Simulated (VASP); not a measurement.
# LiF (F-43m) in VASP: dielectric tensor with PBE

Aim: the dielectric tensor of LiF with PBE.

All numbers are computed with VASP 6.6.1; they aren't measurements. Logs are shortened: lines on timing, memory, paths and dates and some standing lists are left out, and cuts for length are marked.

### 1 The cell of the first run

Symmetry: F-43m, No. 216, cubic system. The conventional cell has a = 4.289 Å, b = 4.289 Å, c = 4.289 Å, α = 90.00°, β = 90.00°, γ = 90.00°. Li (site symmetry -43m) has 4 F at 1.86 Å within 2.5 Å. Within 2.5 Å of F (site symmetry -43m) lie 4 Li at 1.86 Å.

### 2 Dielectric tensor, PBE

The input, INCAR:

```
SYSTEM = LiF
PREC = Accurate
ENCUT = 520
EDIFF = 1E-8
ISMEAR = 0
SIGMA = 0.01
LREAL = .False.
LASPH = .True.
NELM = 60
ALGO = Normal
ISIF = 2
LWAVE = .False.
LCHARG = .False.
GGA = PE
LEPSILON = .True.
```

The input, KPOINTS:

```
Automatic mesh
0
Gamma
  8 8 8
  0 0 0
```

The input, POSCAR:

```
LiF
1.0
    0.0000000000      2.1446105349      2.1446105349
    2.1446105349      0.0000000000      2.1446105349
    2.1446105349      2.1446105349      0.0000000000
Li F
1 1
Direct
    0.0000000000      0.0000000000      0.0000000000
    0.2500000000      0.2500000000      0.2500000000
```

Potentials or basis: VASP PAW PBE potentials, release 64 (Li_sv, F).

Command:

```console
$ cat potpaw_PBE.64/Li_sv/POTCAR potpaw_PBE.64/F/POTCAR > POTCAR
$ mpirun -np 1 vasp_std > vasp.out
```

OUTCAR:

```text
SYSTEM = LiF
   PREC = Accurate
   ENCUT = 520
   EDIFF = 1E-8
   ISMEAR = 0
   LREAL = .False.
   LASPH = .True.
   NELM = 60
   ISIF = 2
   GGA = PE
   LEPSILON = .True.

 ion  position               nearest neighbor table
   1  0.000  0.000  0.000-   2 1.86   2 1.86   2 1.86   2 1.86
   2  0.250  0.250  0.250-   1 1.86   1 1.86   1 1.86   1 1.86

  LATTYP: Found a face centered cubic cell.
 ALAT       =     4.2892210698

  Lattice vectors:

 A1 = (   0.0000000000,   2.1446105349,   2.1446105349)
 A2 = (   2.1446105349,   0.0000000000,   2.1446105349)
 A3 = (   2.1446105349,   2.1446105349,   0.0000000000)

Analysis of symmetry for initial positions (statically):
=====================================================================
 Subroutine PRICEL returns:
 Original cell was already a primitive cell.

 Routine SETGRP: Setting up the symmetry group for a
 face centered cubic supercell.

 Subroutine GETGRP returns: Found 24 space group operations
 (whereof 24 operations were pure point group operations)
 out of a pool of 48 trial point group operations.

The static configuration has the point symmetry T_d .

Analysis of symmetry for dynamics (positions and initial velocities):
=====================================================================
 Subroutine PRICEL returns:
 Original cell was already a primitive cell.

 Routine SETGRP: Setting up the symmetry group for a
 face centered cubic supercell.

 Subroutine GETGRP returns: Found 24 space group operations
 (whereof 24 operations were pure point group operations)
 out of a pool of 48 trial point group operations.

The dynamic configuration has the point symmetry T_d .

 Subroutine INISYM returns: Found 24 space group operations
 (whereof 24 operations are pure point group operations),
 and found     1 'primitive' translations

----------------------------------------------------------------------------------------

                                     Primitive cell

  volume of cell :      19.7276

  direct lattice vectors                    reciprocal lattice vectors
     0.000000000  2.144610535  2.144610535    -0.233142565  0.233142565  0.233142565
     2.144610535  0.000000000  2.144610535     0.233142565 -0.233142565  0.233142565
     2.144610535  2.144610535  0.000000000     0.233142565  0.233142565 -0.233142565

  length of vectors
     3.032937304  3.032937304  3.032937304     0.403814767  0.403814767  0.403814767

  position of ions in fractional coordinates (direct lattice)
     0.000000000  0.000000000  0.000000000
     0.250000000  0.250000000  0.250000000

  ion indices of the primitive-cell ions
   primitive index   ion index
                 1           1
                 2           2

----------------------------------------------------------------------------------------

 KPOINTS: Automatic mesh

Automatic generation of k-mesh.
 Grid dimensions read from file:
 generate k-points for:    8    8    8

 Generating k-lattice:

  Cartesian coordinates                     Fractional coordinates (reciprocal lattice)
    -0.029142821  0.029142821  0.029142821     0.125000000  0.000000000  0.000000000
     0.029142821 -0.029142821  0.029142821     0.000000000  0.125000000  0.000000000
     0.029142821  0.029142821 -0.029142821     0.000000000  0.000000000  0.125000000

  Length of vectors
     0.050476846  0.050476846  0.050476846

  Shift w.r.t. Gamma in fractional coordinates (k-lattice)
     0.000000000  0.000000000  0.000000000

 Subroutine IBZKPT returns following result:
 ===========================================

 Found     29 irreducible k-points:

 Following reciprocal coordinates:
            Coordinates               Weight
  0.000000  0.000000  0.000000      1.000000
  0.125000  0.000000  0.000000      8.000000
  0.250000  0.000000  0.000000      8.000000
  0.375000  0.000000  0.000000      8.000000
  0.500000  0.000000  0.000000      4.000000
  0.125000  0.125000  0.000000      6.000000
[... 16 lines left out ...]
  0.500000  0.250000  0.125000     48.000000
 -0.375000  0.250000  0.125000     24.000000
 [... further k-points ...]
   k-points           NKPTS =     29   k-points in BZ     NKDIM =     29   number of bands    NBANDS=      9
   number of dos      NEDOS =    301   number of ions     NIONS =      2
   total plane-waves  NPLWV =  13824
   dimension x,y,z NGX =    24 NGY =   24 NGZ =   24
   dimension x,y,z NGXF=    48 NGYF=   48 NGZF=   48
   ions per type =               1   1
   NGX,Y,Z   is equivalent  to a cutoff of  13.16, 13.16, 13.16 a.u.
   NGXF,Y,Z  is equivalent  to a cutoff of  26.31, 26.31, 26.31 a.u.
 SYSTEM =  LiF
   PREC   = accura    normal or accurate (medium, high low for compatibility)
   ISTART =      0    job   : 0-new  1-cont  2-samecut
   ICHARG =      2    charge: 1-file 2-atom 10-const
   ISPIN  =      1    spin polarized calculation?
   LNONCOLLINEAR =      F non collinear calculations
   LSORBIT =      F    spin-orbit coupling
   LASPH  =      T    aspherical Exc in radial PAW
   ENCUT  =  520.0 eV  38.22 Ry    6.18 a.u.   5.64  5.64  5.64*2*pi/ulx,y,z
   NELM   =     60;   NELMIN=  2; NELMDL= -5     # of ELM steps
   EDIFF  = 0.1E-07   stopping-criterion for ELM
   LREAL  =      F    real-space projection
   EDIFFG = 0.1E-06   stopping-criterion for IOM
   NSW    =      0    number of steps for IOM
   IBRION =     -1    ionic relax: 0-MD 1-quasi-New 2-CG
   NFREE  =      0    steps in history (QN), initial steepest desc. (CG)
   ISIF   =      2    stress and relaxation
   ISYM   =      2    0-nonsym 1-usesym 2-fastsym
   POTIM  = 0.5000    time-step for ionic-motion
   TEBEG  =    0.0;   TEEND  =   0.0 temperature during run
   PSTRESS=    0.0 pullay stress
   NELECT =      10.0000    total number of electrons
   NUPDOWN=      -1.0000    fix difference up-down
   EMIN   =  10.00;   EMAX   =-10.00  energy-range for DOS
   EFERMI =   0.00;   METHOD = LEGACY
   ISMEAR =     0;   SIGMA  =   0.01  broadening in eV -4-tet -1-fermi 0-gaus
   EFERMI_NEDOS =   21; number of points for ismear=-14 and -15
   IALGO  =     38    algorithm
   IMIX   =      4    mixing-type and parameters
     AMIX     =   0.40;   BMIX     =  1.00
     AMIX_MAG =   1.60;   BMIX_MAG =  1.00
  volume/ion in A,a.u.               =       9.86        66.56
  Fermi-wavevector in a.u.,A,eV,Ry     =   1.305318  2.466694 23.182363  1.703856
  Thomas-Fermi vector in A             =   2.436195
   LORBIT       =      0    0 simple, 1 ext, 2 COOP (PROOUT), +10 PAW based schemes
   GGA     = PE    functional components
   LHFCALC =     F    Hartree Fock is set to
   AEXX    =    0.0000 exact exchange contribution
   IVDW    =     0    specifies the selected vdW correction
   LEPSILON=     T    determine dielectric tensor
   LRPA    =     F    only Hartree local field effects (RPA)
 non-spin polarized calculation
 Gauss-broadening in eV      SIGMA  =   0.01
  energy-cutoff  :      520.00
  volume of cell :       19.73
 maximum number of plane-waves:       544
   NGX = 11   NGY = 11   NGZ = 11

--------------------------------------- Ionic step        1  -------------------------------------------

 number of electron      10.0000000 magnetization

 number of electron       9.9999987 magnetization

 E-fermi :  -2.4732     XC(G=0):  -8.8653

 val. band max:       -2.5292981114   @ k =   0.0000   0.0000   0.0000
 cond. band min:       5.3887694164   @ k =   0.0000   0.0000   0.0000
 fundamental gap:      7.9180675278
 Fermi energy:        -2.4731860171

 k-point     1 :       0.0000    0.0000    0.0000
  band No.  band energies     occupation
      1     -42.8656      2.00000
      2     -21.8695      2.00000
      3      -2.5293      2.00000
      4      -2.5293      2.00000
      5      -2.5293      2.00000
      6       5.3888      0.00000
      7      16.9641      0.00000
      8      16.9641      0.00000
      9      16.9641      0.00000

 k-point     2 :       0.1250    0.0000    0.0000
  band No.  band energies     occupation
      1     -42.8600      2.00000
      2     -21.8438      2.00000
      3      -2.8666      2.00000
      4      -2.5691      2.00000
      5      -2.5691      2.00000
      6       5.8271      0.00000
      7      16.5878      0.00000
      8      17.0464      0.00000
      9      17.0464      0.00000
[... 253 lines left out ...]
 k-point    24 :      -0.3750    0.2500    0.1250
  band No.  band energies     occupation
      1     -42.8210      2.00000
      2     -21.6560      2.00000
      3      -4.3097      2.00000
      4      -3.1716      2.00000
      5      -2.9852      2.00000
      6       9.7895      0.00000
      7      11.9831      0.00000
      8      16.1744      0.00000
      9      17.1958      0.00000

 [... further k-points ...]

  FORCE on cell =-STRESS in cart. coord.  units (eV):
  Direction    XX          YY          ZZ          XY          YZ          ZX
  --------------------------------------------------------------------------------------
  -------------------------------------------------------------------------------------
  Total        0.3489130      0.3489130      0.3489130      0.0000000      0.0000000      0.0000000
  in kB       28.3369042     28.3369042     28.3369042      0.0000000      0.0000000      0.0000000
  external PRESSURE =      28.3369042 kB  Pullay stress =       0.0000000 kB

 VOLUME and BASIS-vectors are now :
 -----------------------------------------------------------------------------
  energy-cutoff  :      520.00
  volume of cell :       19.73
      direct lattice vectors                 reciprocal lattice vectors
     0.000000000  2.144610535  2.144610535    -0.233142565  0.233142565  0.233142565
     2.144610535  0.000000000  2.144610535     0.233142565 -0.233142565  0.233142565
     2.144610535  2.144610535  0.000000000     0.233142565  0.233142565 -0.233142565

 POSITION                                       TOTAL-FORCE (eV/Angst)
 -----------------------------------------------------------------------------------
      0.00000      0.00000      0.00000        -0.000000     -0.000000     -0.000000
      1.07231      1.07231      1.07231         0.000000      0.000000      0.000000
 -----------------------------------------------------------------------------------
    total drift:                                0.000000      0.000000     -0.000000

  FREE ENERGIE OF THE ION-ELECTRON SYSTEM (eV)
  ---------------------------------------------------
  free  energy   TOTEN  =        -9.6176318303 eV

  energy  without entropy=       -9.6176318303  energy(sigma->0) =       -9.61763183

 HEAD OF MICROSCOPIC STATIC DIELECTRIC TENSOR (INDEPENDENT PARTICLE, excluding Hartree and local field effects)
 ------------------------------------------------------
           1.914768    -0.000000     0.000000
           0.000000     1.914768    -0.000000
          -0.000000    -0.000000     1.914768
 ------------------------------------------------------

 Free energy of the ion-electron system (eV)
  ---------------------------------------------------
  ---------------------------------------------------
  free energy    TOTEN  =        -0.05380636 eV

  energy without entropy =       -0.05380636

------------------------ aborting loop because EDIFF is reached ----------------------------------------

--------------------------------------- Ionic step        2  -------------------------------------------

------------------------ aborting loop because EDIFF is reached ----------------------------------------

--------------------------------------- Ionic step        3  -------------------------------------------

 Free energy of the ion-electron system (eV)
  ---------------------------------------------------
  ---------------------------------------------------
  free energy    TOTEN  =        -0.05380636 eV

  energy without entropy =       -0.05380636

------------------------ aborting loop because EDIFF is reached ----------------------------------------

 PIEZOELECTRIC TENSOR FIELD DIRECTION 3  (e Angst)
 -----------------------------------------------------------------------------
    -0.00008 -0.17237  0.00000           ( -0.00000 -0.00050  0.00000)
    -0.17237 -0.00008  0.00000           ( -0.00050 -0.00000  0.00000)
     0.00000  0.00000 -0.00004           (  0.00000  0.00000 -0.00000)

 PIEZOELECTRIC TENSOR FIELD DIRECTION 3  (C/m^2)
 -----------------------------------------------------------------------------
    -0.00007 -0.13999  0.00000
    -0.13999 -0.00007  0.00000
     0.00000  0.00000 -0.00003

 MACROSCOPIC STATIC DIELECTRIC TENSOR (including local field effects in DFT)
 ------------------------------------------------------
           1.887699     0.000000     0.000000
           0.000000     1.887699     0.000000
          -0.000000     0.000000     1.887699
 ------------------------------------------------------

 PIEZOELECTRIC TENSOR (including local field effects)  for field in x, y, z        (e  Angst)
          XX          YY          ZZ          XY          YZ          ZX
  --------------------------------------------------------------------------------
  x    -0.00000    -0.00000    -0.00000     0.00000    -0.17544     0.00000
  y     0.00000     0.00000     0.00000     0.00000     0.00000    -0.17544
  z     0.00000     0.00000     0.00000    -0.17544     0.00000     0.00000

 PIEZOELECTRIC TENSOR (including local field effects)  for field in x, y, z        (C/m^2)
          XX          YY          ZZ          XY          YZ          ZX
  --------------------------------------------------------------------------------
  x    -0.00000    -0.00000    -0.00000     0.00000    -0.14249     0.00000
  y     0.00000     0.00000     0.00000     0.00000     0.00000    -0.14249
  z     0.00000     0.00000     0.00000    -0.14249     0.00000     0.00000

 BORN EFFECTIVE CHARGES (including local field effects) (in |e|, cummulative output)
 ---------------------------------------------------------------------------------
 ion    1
    1     0.98028     0.00000    -0.00000
    2     0.00000     0.98028     0.00000
    3    -0.00000     0.00000     0.98028
 ion    2
    1    -0.98028    -0.00000     0.00000
    2     0.00000    -0.98028    -0.00000
    3     0.00000    -0.00000    -0.98028
```

Wall time 84 s (1 thread of AMD EPYC 9R45 (Zen 5), shared host); peak memory 0.13 GiB.

What came out:

* Band gap on the k mesh: 7.92 eV
* Electronic dielectric tensor (diagonal): 1.89
* Born charges (mean of the diagonal): Li +0.98; F -0.98 e

Levels at points of the mesh, in eV from the valence-band top:
```
           k point  band 3  band 4  band 5  band 6  band 7  band 8
(0.00, 0.00, 0.00)    0.00    0.00    0.00    7.92   19.49   19.49
(0.50, 0.00, 0.00)   -2.00   -0.26   -0.26   11.96   14.98   19.13
(0.50, 0.50, 0.00)   -1.41   -0.81   -0.81   10.60   15.98   19.53
```

Electronic dielectric tensor:
```
1.89 0.00 0.00
0.00 1.89 0.00
0.00 0.00 1.89
```

Born effective charge tensors (e):
atom 1, Li
```
0.98 0.00 0.00
0.00 0.98 0.00
0.00 0.00 0.98
```
atom 2, F
```
-0.98  0.00  0.00
 0.00 -0.98  0.00
 0.00  0.00 -0.98
```

Caveat: the cutoff is under 1.25 times the usual one of these potentials, so pressure, stress and relaxed cells hold a basis-set (Pulay) error; the structure was generated, so it needn't be the stable form of LiF.
